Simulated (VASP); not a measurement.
Sn: relaxation of cell and atoms with LDA

Sn:

```xyz
3
Lattice="5.0200 0.0000 0.0000 -2.5100 4.3475 0.0000 0.0000 0.0000 3.1124" Properties=species:S:1:pos:R:3 pbc="T T T"
Sn    0.0000    0.0000    0.0000
Sn    0.0000    2.8983    1.5562
Sn    2.5100    1.4492    1.5562
```

This isn't the form of Sn at room conditions, which is tetragonal (white tin).

```yaml
Program: VASP 6.6.1
Task: relaxation of cell and atoms
Functional: LDA
Potentials_or_basis: VASP PAW LDA potentials, release 64 (Sn_d)
Cutoff: 600 eV
k_mesh: 7 × 7 × 10
Occupations: fermi-dirac, width 0.05 eV
Spin: no spin polarisation
Target_pressure: 9 GPa
Dipole_correction: no
Further_INCAR_settings: ALGO = Normal; EDIFF = 1e-06; IBRION = 2; EDIFFG = -0.005; NSW = 60; ISIF = 3
```

| Property | Result |
| --- | --- |
| Relaxed volume | 22.87 Å³/atom |
| Relaxed cell | a = 5.079 Å, b = 5.079 Å, c = 3.071 Å, α = 90.00°, β = 90.00°, γ = 120.00° |
| Space group after relaxing (to 0.1 Å) | P6/mmm (No. 191) |
| Energy change on relaxing (the run minimises the enthalpy) | -17.1 meV/atom |
| Ionic steps | 9 |
| Pressure after relaxing | 9.0 GPa |
| Band gap on the k mesh | zero (bands 21 and 22 overlap by 5.20 eV) |

The path:
```csv
step,energy change (eV),largest force (eV/Å),pressure (GPa),volume (Å³)
1,0.0000,0.0000,10.17,67.93
2,-0.1004,0.0000,7.73,69.55
3,-0.0758,0.0000,8.37,69.08
4,-0.0463,0.0000,9.12,68.51
5,-0.0501,0.0000,9.00,68.58
6,-0.0493,0.0000,9.04,68.57
7,-0.0513,0.0000,8.98,68.60
8,-0.0503,0.0000,9.02,68.59
9,-0.0514,0.0000,9.00,68.61
```

Final structure:
```
Sn
1.0
     5.07862    0.00000    0.00000
    -2.53931    4.39821    0.00000
     0.00000    0.00000    3.07141
Sn
3
Direct
  0.00000 0.00000 0.00000
  0.33333 0.66667 0.50000
  0.66667 0.33333 0.50000
```

Levels at points of the mesh, in eV from the Fermi level:
| k point | band 18 | band 19 | band 20 | band 21 | band 22 | band 23 | band 24 | band 25 |
| --- | --- | --- | --- | --- | --- | --- | --- | --- |
| (0.00, 0.00, 0.00) | -5.38 | -3.26 | -3.26 | -3.15 | -3.15 | 3.32 | 7.26 | 9.46 |
| (0.00, 0.00, 0.50) | -1.69 | -1.17 | -1.13 | -0.86 | -0.86 | -0.69 | 0.58 | 0.58 |

Run time: 6.9 min on 1 thread of Oxide Virtual Turin-like Processor, with other jobs on the host, peak memory 0.19 GiB.

Caveat: the cell is relaxed towards a set pressure, so the run minimises the enthalpy, not the energy; spin-orbit coupling is left out, which moves the levels of the heavy elements.
